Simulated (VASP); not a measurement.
Here is a VASP 6.6.1 calculation.

INCAR

```
SYSTEM = MgS
  ALGO = Normal
  EDIFF = 1E-6
  ENCUT = 600
  GGA = PS
  GGA_COMPAT = .False.
  ISIF = 2
  ISMEAR = 0
  LASPH = .True.
  LCHARG = .False.
  LREAL = .False.
  LWAVE = .False.
  NBANDS = 16
  NELM = 120
  PREC = Accurate
  SIGMA = 0.02
```

The input KPOINTS:

```
k-points
0
Gamma
  6 4 6
  0 0 0
```

Contents of POSCAR:

```
MgS
1.0
    3.9798006499      0.0000000000      0.0000000000
    0.0000000000      5.6282880547      0.0000000000
    0.0000000000      0.0000000000      4.0124582939
Mg S
2 2
Direct
    0.0000000000      0.0008138376      0.0000000000
    0.5000000000      0.5008138376      0.5000000000
    0.0000000000      0.2491861624      0.5000000000
    0.5000000000      0.7491861624      0.0000000000
```

Potentials or basis: VASP PAW PBE potentials, release 64 (Mg, S).

Command:

```bash
$ cat potpaw_PBE.64/Mg/POTCAR potpaw_PBE.64/S/POTCAR > POTCAR
$ mpirun -np 1 vasp_std > vasp.out
```

**Question.** Predict the band gap on the k mesh.

**Answer.** 3.32 eV.

**Question.** Estimate the pressure.

**Answer.** 0.2 GPa.

Stress tensor (GPa, compression positive):
```
 0.39  0.00  0.00
 0.00  0.23  0.00
 0.00  0.00 -0.06
```

Caveat: the PAW data sets were made with another functional, which shifts forces and pressure a little. A k mesh can miss the band edges.

The PBEsol single point behind this (4 atoms in its input) took 65 s on one MPI rank of Intel Xeon 8481C. The host was shared, so the time is rough.
